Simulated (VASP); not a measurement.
# BN (P6_3/mmc) in VASP: a series of runs

Aim: see how the results for BN move with the level of theory and the settings. Levels: PBEsol, PBE, r2SCAN. Tasks: single point.

Program: VASP 6.6.1. These are calculated values, not measurements. Logs are shortened: lines on timing, memory, paths and dates and some standing lists are left out, and cuts for length are marked.

## 1. The cell of the first run

The structure is hexagonal, space group P6_3/mmc (No. 194). The conventional cell has a = 2.491 Å, b = 2.491 Å, c = 4.001 Å, α = 90.00°, β = 90.00°, γ = 120.00°. Within 2.3 Å of B (site symmetry -3m) lie 6 N at 1.75 Å and 2 B at 2.00 Å. Within 2.3 Å of N (site symmetry -6m2) lie 6 B at 1.75 Å.

## 2. Single point, PBEsol

Input file INCAR:

```
  PREC = Accurate
  ENCUT = 600
  EDIFF = 1E-6
  ISMEAR = 0
  SIGMA = 0.01
  LREAL = F
  LASPH = T
  NELM = 120
  ALGO = Normal
  ISIF = 2
  LWAVE = F
  LCHARG = T
  GGA = PS
  LELF = T
  LVHAR = T
  NBANDS = 16
  GGA_COMPAT = F
```

Input file KPOINTS:

```
regular mesh
0
Gamma
  6 6 4
```

Input file POSCAR:

```
BN
1.0
    2.4913353474      0.0000000000      0.0000000000
   -1.2456676737      2.1575597002      0.0000000000
    0.0000000000      0.0000000000      4.0010591824
B N
2 2
Direct
    0.0000000000      0.0000000000      0.0000000000
    0.0000000000      0.0000000000      0.5000000000
    0.3333333333      0.6666666667      0.2500000000
    0.6666666667      0.3333333333      0.7500000000
```

Potentials or basis: VASP PAW PBE potentials, release 64 (B, N).

Launch:

```console
$ cat potpaw_PBE.64/B/POTCAR potpaw_PBE.64/N/POTCAR > POTCAR
$ mpirun -np 1 vasp_std > vasp.out
```

OUTCAR:

```text
PREC = Accurate
   ENCUT = 600
   EDIFF = 1E-6
   ISMEAR = 0
   LREAL = F
   LASPH = T
   NELM = 120
   ISIF = 2
   GGA = PS

 ion  position               nearest neighbor table
   1  0.000  0.000  0.000-   3 1.75   4 1.75   4 1.75   3 1.75   4 1.75   3 1.75   2 2.00   2 2.00

   2  0.000  0.000  0.500-   3 1.75   4 1.75   4 1.75   3 1.75   4 1.75   3 1.75   1 2.00   1 2.00

   3  0.333  0.667  0.250-   1 1.75   2 1.75   1 1.75   2 1.75   1 1.75   2 1.75
   4  0.667  0.333  0.750-   1 1.75   2 1.75   1 1.75   2 1.75   1 1.75   2 1.75

  LATTYP: Found a hexagonal cell.
 ALAT       =     2.4913353474
 C/A-ratio  =     1.6059898105

  Lattice vectors:

 A1 = (   2.4913353474,   0.0000000000,   0.0000000000)
 A2 = (  -1.2456676737,   2.1575597002,   0.0000000000)
 A3 = (   0.0000000000,   0.0000000000,   4.0010591824)

Analysis of symmetry for initial positions (statically):
=====================================================================
 Subroutine PRICEL returns:
 Original cell was already a primitive cell.

 Routine SETGRP: Setting up the symmetry group for a
 hexagonal supercell.

 Subroutine GETGRP returns: Found 24 space group operations
 (whereof 12 operations were pure point group operations)
 out of a pool of 24 trial point group operations.

The static configuration has the point symmetry D_3d.
 The point group associated with its full space group is D_6h.

Analysis of symmetry for dynamics (positions and initial velocities):
=====================================================================
 Subroutine PRICEL returns:
 Original cell was already a primitive cell.

 Routine SETGRP: Setting up the symmetry group for a
 hexagonal supercell.

 Subroutine GETGRP returns: Found 24 space group operations
 (whereof 12 operations were pure point group operations)
 out of a pool of 24 trial point group operations.

The dynamic configuration has the point symmetry D_3d.
 The point group associated with its full space group is D_6h.

 Subroutine INISYM returns: Found 24 space group operations
 (whereof 12 operations are pure point group operations),
 and found     1 'primitive' translations

----------------------------------------------------------------------------------------

                                     Primitive cell

  volume of cell :      21.5065

  direct lattice vectors                    reciprocal lattice vectors
     2.491335347  0.000000000  0.000000000     0.401391166  0.231743298  0.000000000
    -1.245667674  2.157559700  0.000000000     0.000000000  0.463486595  0.000000000
     0.000000000  0.000000000  4.001059182     0.000000000  0.000000000  0.249933819

  length of vectors
     2.491335347  2.491335347  4.001059182     0.463486595  0.463486595  0.249933819

  position of ions in fractional coordinates (direct lattice)
     0.000000000  0.000000000  0.000000000
     0.000000000  0.000000000  0.500000000
     0.333333333  0.666666667  0.250000000
     0.666666667  0.333333333  0.750000000

  ion indices of the primitive-cell ions
   primitive index   ion index
                 1           1
                 2           2
                 3           3
                 4           4

----------------------------------------------------------------------------------------

 KPOINTS: regular mesh

Automatic generation of k-mesh.
 Grid dimensions read from file:
 generate k-points for:    6    6    4

 Generating k-lattice:

  Cartesian coordinates                     Fractional coordinates (reciprocal lattice)
     0.066898528  0.038623883  0.000000000     0.166666667  0.000000000  0.000000000
     0.000000000  0.077247766  0.000000000     0.000000000  0.166666667  0.000000000
     0.000000000  0.000000000  0.062483455     0.000000000  0.000000000  0.250000000

  Length of vectors
     0.077247766  0.077247766  0.062483455

  Shift w.r.t. Gamma in fractional coordinates (k-lattice)
     0.000000000  0.000000000  0.000000000

 Subroutine IBZKPT returns following result:
 ===========================================

 Found     21 irreducible k-points:

 Following reciprocal coordinates:
            Coordinates               Weight
  0.000000  0.000000  0.000000      1.000000
  0.166667  0.000000  0.000000      6.000000
  0.333333  0.000000  0.000000      6.000000
  0.500000 -0.000000  0.000000      3.000000
  0.166667  0.166667  0.000000      6.000000
  0.333333  0.166667  0.000000     12.000000
[... 13 lines left out ...]
  0.333333  0.166667  0.500000     12.000000
  0.333333  0.333333  0.500000      2.000000
   k-points           NKPTS =     21   k-points in BZ     NKDIM =     21   number of bands    NBANDS=     16
   number of dos      NEDOS =    301   number of ions     NIONS =      4
   total plane-waves  NPLWV =  12800
   dimension x,y,z NGX =    20 NGY =   20 NGZ =   32
   dimension x,y,z NGXF=    40 NGYF=   40 NGZF=   64
   ions per type =               2   2
   NGX,Y,Z   is equivalent  to a cutoff of  13.35, 13.35, 13.30 a.u.
   NGXF,Y,Z  is equivalent  to a cutoff of  26.69, 26.69, 26.59 a.u.
 SYSTEM =  unknown system
   PREC   = accura    normal or accurate (medium, high low for compatibility)
   ISTART =      0    job   : 0-new  1-cont  2-samecut
   ICHARG =      2    charge: 1-file 2-atom 10-const
   ISPIN  =      1    spin polarized calculation?
   LNONCOLLINEAR =      F non collinear calculations
   LSORBIT =      F    spin-orbit coupling
   LASPH  =      T    aspherical Exc in radial PAW
   ENCUT  =  600.0 eV  44.10 Ry    6.64 a.u.   4.98  4.98  7.99*2*pi/ulx,y,z
   NELM   =    120;   NELMIN=  2; NELMDL= -5     # of ELM steps
   EDIFF  = 0.1E-05   stopping-criterion for ELM
   LREAL  =      F    real-space projection
   EDIFFG = 0.1E-04   stopping-criterion for IOM
   NSW    =      0    number of steps for IOM
   IBRION =     -1    ionic relax: 0-MD 1-quasi-New 2-CG
   NFREE  =      0    steps in history (QN), initial steepest desc. (CG)
   ISIF   =      2    stress and relaxation
   ISYM   =      2    0-nonsym 1-usesym 2-fastsym
   POTIM  = 0.5000    time-step for ionic-motion
   TEBEG  =    0.0;   TEEND  =   0.0 temperature during run
   PSTRESS=    0.0 pullay stress
   NELECT =      16.0000    total number of electrons
   NUPDOWN=      -1.0000    fix difference up-down
   EMIN   =  10.00;   EMAX   =-10.00  energy-range for DOS
   EFERMI =   0.00;   METHOD = LEGACY
   ISMEAR =     0;   SIGMA  =   0.01  broadening in eV -4-tet -1-fermi 0-gaus
   EFERMI_NEDOS =   21; number of points for ismear=-14 and -15
   IALGO  =     38    algorithm
   IMIX   =      4    mixing-type and parameters
     AMIX     =   0.40;   BMIX     =  1.00
     AMIX_MAG =   1.60;   BMIX_MAG =  1.00
  volume/ion in A,a.u.               =       5.38        36.28
  Fermi-wavevector in a.u.,A,eV,Ry     =   1.483400  2.803219 29.939272  2.200474
  Thomas-Fermi vector in A             =   2.597066
   LORBIT       =      0    0 simple, 1 ext, 2 COOP (PROOUT), +10 PAW based schemes
   GGA     = PS    functional components
   LHFCALC =     F    Hartree Fock is set to
   AEXX    =    0.0000 exact exchange contribution
   IVDW    =     0    specifies the selected vdW correction
   LEPSILON=     F    determine dielectric tensor
   LRPA    =     F    only Hartree local field effects (RPA)
 non-spin polarized calculation
 Gauss-broadening in eV      SIGMA  =   0.01
  energy-cutoff  :      600.00
  volume of cell :       21.51
 maximum number of plane-waves:       732
 NGX is ok and might be reduce to    20
   NGX =  9   NGY =  9   NGZ = 15

 number of electron      16.0000000 magnetization

 Free energy of the ion-electron system (eV)
  ---------------------------------------------------
  ext. energy  EPLUGINS =         0.00000000
  ---------------------------------------------------
  free energy    TOTEN  =       -29.88276473 eV

  energy without entropy =      -29.88276473  energy(sigma->0) =      -29.88276473

 E-fermi :  10.2371     XC(G=0): -13.7935

 val. band max:       10.1096541749   @ k =   0.1667   0.0000   0.0000
 cond. band min:      11.6908692912   @ k =   0.3333   0.3333   0.0000
 fundamental gap:      1.5812151163
 Fermi energy:        10.2371368002

 k-point     1 :       0.0000    0.0000    0.0000
  band No.  band energies     occupation
      1     -12.2220      2.00000
      2      -7.0590      2.00000
      3      -2.1531      2.00000
      4       8.6520      2.00000
      5       8.6520      2.00000
      6       9.4240      2.00000
[... 8 lines left out ...]
     15      24.8265      0.00000
     16      25.2607      0.00000

 k-point     2 :       0.1667    0.0000    0.0000
  band No.  band energies     occupation
      1     -11.5390      2.00000
      2      -6.4316      2.00000
      3      -1.5536      2.00000
      4       4.9115      2.00000
      5       6.7962      2.00000
      6       7.7843      2.00000
[... 8 lines left out ...]
     15      23.5007      0.00000
     16      24.7678      0.00000

 k-point     3 :       0.3333    0.0000    0.0000
  band No.  band energies     occupation
      1      -9.5528      2.00000
      2      -4.9217      2.00000
      3       0.1348      2.00000
      4       0.1394      2.00000
      5       3.8180      2.00000
      6       5.0214      2.00000
[... 8 lines left out ...]
     15      23.0900      0.00000
     16      25.6784      0.00000

 k-point     4 :       0.5000   -0.0000    0.0000
  band No.  band energies     occupation
      1      -7.2097      2.00000
      2      -5.4825      2.00000
      3      -0.0493      2.00000
      4       0.1823      2.00000
      5       1.7487      2.00000
      6       4.3733      2.00000
[... 8 lines left out ...]
     15      24.4892      0.00000
     16      25.8792      0.00000

 k-point     5 :       0.1667    0.1667    0.0000
  band No.  band energies     occupation
      1     -10.1988      2.00000
      2      -5.3060      2.00000
      3      -0.3877      2.00000
      4       2.4544      2.00000
      5       2.6893      2.00000
      6       7.3780      2.00000
[... 8 lines left out ...]
     15      23.4423      0.00000
     16      24.3257      0.00000

 k-point     6 :       0.3333    0.1667    0.0000
  band No.  band energies     occupation
      1      -7.7191      2.00000
      2      -4.5507      2.00000
      3      -0.5668      2.00000
      4       0.9489      2.00000
      5       1.6615      2.00000
      6       4.0326      2.00000
[... 8 lines left out ...]
     15      23.7672      0.00000
     16      24.3745      0.00000
[... 210 lines left out ...]
 k-point    18 :       0.5000   -0.0000    0.5000
  band No.  band energies     occupation
      1      -5.9233      2.00000
      2      -5.9233      2.00000
      3      -2.1526      2.00000
      4      -2.1526      2.00000
      5       6.1839      2.00000
      6       6.1839      2.00000
[... 8 lines left out ...]
     15      23.8522      0.00000
     16      23.8522      0.00000

 k-point    19 :       0.1667    0.1667    0.5000
  band No.  band energies     occupation
      1      -8.5126      2.00000
      2      -8.5126      2.00000
      3       3.0327      2.00000
      4       3.0327      2.00000
      5       4.1497      2.00000
      6       4.1497      2.00000
[... 8 lines left out ...]
     15      23.8652      0.00000
     16      23.8652      0.00000

 k-point    20 :       0.3333    0.1667    0.5000
  band No.  band energies     occupation
      1      -6.2346      2.00000
      2      -6.2346      2.00000
      3      -0.7396      2.00000
      4      -0.7396      2.00000
      5       3.0648      2.00000
      6       3.0648      2.00000
[... 8 lines left out ...]
     15      24.9590      0.00000
     16      24.9590      0.00000

 k-point    21 :       0.3333    0.3333    0.5000
  band No.  band energies     occupation
      1      -4.9320      2.00000
      2      -4.9320      2.00000
      3      -0.5014      2.00000
      4      -0.5014      2.00000
      5       0.0145      2.00000
      6       0.0145      2.00000
[... 8 lines left out ...]
     15      25.9144      0.00000
     16      25.9144      0.00000

------------------------ aborting loop because EDIFF is reached ----------------------------------------

  FORCE on cell =-STRESS in cart. coord.  units (eV):
  Direction    XX          YY          ZZ          XY          YZ          ZX
  --------------------------------------------------------------------------------------
  -------------------------------------------------------------------------------------
  Total       -0.4661665     -0.4661665      0.0252948      0.0000000     -0.0000000      0.0000000
  in kB      -34.7281507    -34.7281507      1.8843932      0.0000000     -0.0000000      0.0000000
  external PRESSURE =     -22.5239694 kB  Pullay stress =       0.0000000 kB

 VOLUME and BASIS-vectors are now :
 -----------------------------------------------------------------------------
  energy-cutoff  :      600.00
  volume of cell :       21.51
      direct lattice vectors                 reciprocal lattice vectors
     2.491335347  0.000000000  0.000000000     0.401391166  0.231743298  0.000000000
    -1.245667674  2.157559700  0.000000000     0.000000000  0.463486595  0.000000000
     0.000000000  0.000000000  4.001059182     0.000000000  0.000000000  0.249933819

 POSITION                                       TOTAL-FORCE (eV/Angst)
 -----------------------------------------------------------------------------------
      0.00000      0.00000      0.00000        -0.000000      0.000000      0.000000
      0.00000      0.00000      2.00053        -0.000000      0.000000      0.000000
     -0.00000      1.43837      1.00026        -0.000000      0.000000     -0.000000
      1.24567      0.71919      3.00079         0.000000     -0.000000      0.000000
 -----------------------------------------------------------------------------------
    total drift:                                0.000000     -0.000000      0.000000

  FREE ENERGIE OF THE ION-ELECTRON SYSTEM (eV)
  ---------------------------------------------------
  free  energy   TOTEN  =       -29.8827647322 eV

  energy  without entropy=      -29.8827647322  energy(sigma->0) =      -29.88276473
```

Wall time 13 s (1 thread of Intel Xeon 8259CL, shared host); peak memory 0.13 GiB.

Results:

```yaml
Free_energy: -29.8828 eV
Pressure: -2.3 GPa
Band_gap_on_the_k_mesh: 1.58 eV, indirect (least direct gap 5.54 eV)
```

Stress tensor (GPa, compression positive):
```
-3.47  0.00  0.00
 0.00 -3.47  0.00
 0.00  0.00  0.19
```

Levels at points of the mesh, in eV from the valence-band top:
```
           k point  band 4  band 5  band 6  band 7  band 8  band 9  band 10  band 11  band 12  band 13
(0.00, 0.00, 0.00)   -1.46   -1.46   -0.69   -0.69   -0.18    5.81     8.24     8.34     8.34     8.63
(0.50, 0.00, 0.00)   -9.93   -8.36   -5.74   -4.37   -0.59    5.35     5.59     5.90     6.35    10.52
(0.00, 0.00, 0.50)   -6.05   -0.96   -0.96   -0.96   -0.96    7.10     7.10     7.75     7.75     7.75
(0.50, 0.00, 0.50)  -12.26   -3.93   -3.93   -3.28   -3.28    4.77     4.77     7.50     7.50    10.60
```

Caveat: the k points lie up to 0.49 Å⁻¹ apart; the PAW data sets were made with another functional, which shifts forces and pressure a little.

## 3. Single point, PBE

Input file INCAR:

```
SYSTEM = BN
PREC = Accurate
ENCUT = 600
EDIFF = 1E-6
ISMEAR = 0
SIGMA = 0.01
LREAL = .False.
LASPH = .True.
NELM = 120
ALGO = Normal
ISIF = 2
LWAVE = .False.
LCHARG = .False.
GGA = PE
NBANDS = 16
GGA_COMPAT = .False.
```

Input file KPOINTS:

```
regular mesh
0
Gamma
  9 9 4
  0 0 0
```

POSCAR is that of step 2.

Potentials or basis: VASP PAW PBE potentials, release 64 (B, N).

Launch:

```console
$ cat potpaw_PBE.64/B/POTCAR potpaw_PBE.64/N/POTCAR > POTCAR
$ mpirun -np 1 vasp_std > vasp.out
```

Wall time 17 s (1 thread of Intel Xeon 8259CL, shared host); peak memory 0.14 GiB.

Results (log left out):

| Item | Value |
| --- | --- |
| Free energy | -27.8493 eV |
| Pressure | 4.3 GPa |
| Band gap on the k mesh | 1.61 eV, indirect (least direct gap 5.38 eV) |

Stress tensor (GPa, compression positive):
```
3.61 0.00 0.00
0.00 3.61 0.00
0.00 0.00 5.76
```

Levels at points of the mesh, in eV from the valence-band top:
```csv
k point,band 6,band 7,band 8,band 9,band 10,band 11
"(0.00, 0.00, 0.00)",-0.64,-0.64,-0.15,5.85,8.19,8.38
"(0.00, 0.00, 0.50)",-0.92,-0.92,-0.92,7.12,7.12,7.83
```

A k mesh can miss the band edges. A hybrid or GW would open this gap; PBE tends to underestimate it.

## 4. Single point, r2SCAN

POSCAR is that of step 3.

Input file INCAR.step1:

```
SYSTEM = BN
ALGO = Normal ; EDIFF = 1E-5
ENCUT = 660 ; GGA = PE
GGA_COMPAT = .FALSE. ; ISMEAR = 0
LASPH = .TRUE. ; LCHARG = .FALSE.
LREAL = .FALSE. ; LWAVE = .TRUE.
NBANDS = 16 ; NELM = 120
PREC = Accurate ; SIGMA = 0.01
```

Input file INCAR.step2:

```
SYSTEM = BN
ALGO = Normal ; EDIFF = 1E-6
ENCUT = 660 ; GGA_COMPAT = .FALSE.
ISIF = 2 ; ISMEAR = 0
ISTART = 1 ; LASPH = .TRUE.
LCHARG = .FALSE. ; LMIXTAU = .TRUE.
LREAL = .FALSE. ; LWAVE = .FALSE.
METAGGA = R2SCAN ; NBANDS = 16
NELM = 120 ; PREC = Accurate
SIGMA = 0.01
```

Input file KPOINTS:

```
k-points
0
G
  6 6 4
  0 0 0
```

Launch:

```console
$ cat potpaw_PBE.64/B/POTCAR potpaw_PBE.64/N/POTCAR > POTCAR
$ cp INCAR.step1 INCAR
$ mpirun -np 1 vasp_std > vasp.out
$ cp INCAR.step2 INCAR
$ mpirun -np 1 vasp_std > vasp.out
```

It took 52 s on 1 thread of Intel Xeon 8259CL, shared host; peak memory 0.15 GiB.

The run converged. Its results:

| Property | Result |
| --- | --- |
| Free energy | -30.8329 eV |
| Pressure | 0.4 GPa |
| Band gap on the k mesh | 1.81 eV, indirect (least direct gap 6.05 eV) |

Stress tensor (GPa, compression positive):
```
0.54 0.00 0.00
0.00 0.54 0.00
0.00 0.00 0.11
```

Levels at points of the mesh, in eV from the valence-band top:
```csv
k point,band 4,band 5,band 6,band 7,band 8,band 9,band 10,band 11,band 12,band 13
"(0.00, 0.00, 0.00)",-1.45,-1.45,-0.72,-0.72,-0.15,6.34,8.67,9.23,9.23,9.43
"(0.50, 0.00, 0.00)",-10.50,-8.58,-5.91,-4.51,-0.62,5.99,6.02,6.56,6.99,11.55
"(0.00, 0.00, 0.50)",-6.30,-0.97,-0.97,-0.97,-0.97,7.64,7.64,8.53,8.53,8.53
"(0.50, 0.00, 0.50)",-12.70,-4.03,-4.03,-3.43,-3.43,5.26,5.26,8.26,8.26,11.53
```

Caveat: the k points lie up to 0.49 Å⁻¹ apart; the PAW data sets were made with another functional, which shifts forces and pressure a little. r2SCAN opens gaps a little over a GGA but as a rule still falls short of measured ones.

## 5. Summary

| level | k mesh | cutoff (eV) | gap on the mesh (eV) | pressure (GPa) |
| --- | --- | --- | --- | --- |
| PBEsol | 6 × 6 × 4 | 600 | 1.58 | -2.3 |
| PBE | 9 × 9 × 4 | 600 | 1.61 | 4.3 |
| r2SCAN | 6 × 6 × 4 | 660 | 1.81 | 0.4 |

Alike in all rows: task single point; potentials or basis VASP PAW PBE potentials, release 64 (B, N); no spin polarisation; cell as given; smearing gaussian 0.01 eV.

Caveats: some runs use coarse meshes; the PAW data sets were made with another functional, which shifts forces and pressure a little (some runs).

Total energies depend on the potentials used, so only differences within one code and one set of settings carry meaning.
